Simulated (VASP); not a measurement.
**BeS2: single point with PBE**

The system is BeS2.

```xyz
12
Lattice="4.6759 0.0000 0.0000 0.0000 4.6759 0.0000 0.0000 0.0000 11.7814" Properties=species:S:1:pos:R:3 pbc="T T T"
Be    4.6759    0.0000    0.0000
Be    0.0000    0.0000    5.8907
Be    2.3379    2.3379    0.0000
Be    2.3379    2.3379    5.8907
S     3.9283    1.5903    1.1538
S     3.9283    1.5903    7.0445
S     0.7476    3.0855    1.1538
S     0.7476    3.0855    7.0445
S     1.5903    0.7476    4.7369
S     1.5903    0.7476   10.6275
S     3.0855    3.9283    4.7369
S     3.0855    3.9283   10.6275
```

- Program: VASP 6.6.1
- Task: single point
- Functional: PBE
- Potentials or basis: VASP PAW PBE potentials, release 64 (Be, S)
- Cutoff: 600 eV
- k mesh: 4 × 4 × 1
- Occupations: gaussian, width 0.1 eV
- Spin: no spin polarisation
- Dipole correction: no
- Further INCAR settings: ALGO = Normal; EDIFF = 1e-06; NBANDS = 40

The pressure is -0.1 GPa and the largest force is 0.102 eV/Å. The band gap on the k mesh is 2.39 eV.

Forces in eV/Å, atoms in the order of the input:
```
Be   0.000  0.000  0.000
Be   0.000  0.000  0.000
Be   0.000  0.000  0.000
Be   0.000  0.000  0.000
S    0.072  0.072  0.006
S    0.072  0.072  0.006
S   -0.072 -0.072  0.006
S   -0.072 -0.072  0.006
S    0.072 -0.072 -0.006
S    0.072 -0.072 -0.006
S   -0.072  0.072 -0.006
S   -0.072  0.072 -0.006
```

Stress tensor (GPa, compression positive):
```
-0.24  0.00  0.00
 0.00 -0.24  0.00
 0.00  0.00  0.10
```

Levels at points of the mesh, in eV from the valence-band top:
```csv
k point,band 26,band 27,band 28,band 29,band 30,band 31
"(0.00, 0.00, 0.00)",-0.48,-0.45,-0.45,2.88,2.88,2.97
"(0.50, 0.00, 0.00)",-0.16,0.00,0.00,2.60,2.60,2.94
"(0.50, 0.50, 0.00)",-0.36,-0.05,-0.05,3.48,3.48,3.51
```

It took 87 s on 1 thread of Intel Xeon 8481C, on a shared host, peak memory 0.4 GiB.

Caveat: the k points lie up to 0.53 Å⁻¹ apart; this functional lacks dispersion, which binds layers or chains, so the pressure and a relaxed spacing across them are unreliable. A k mesh can miss the band edges.
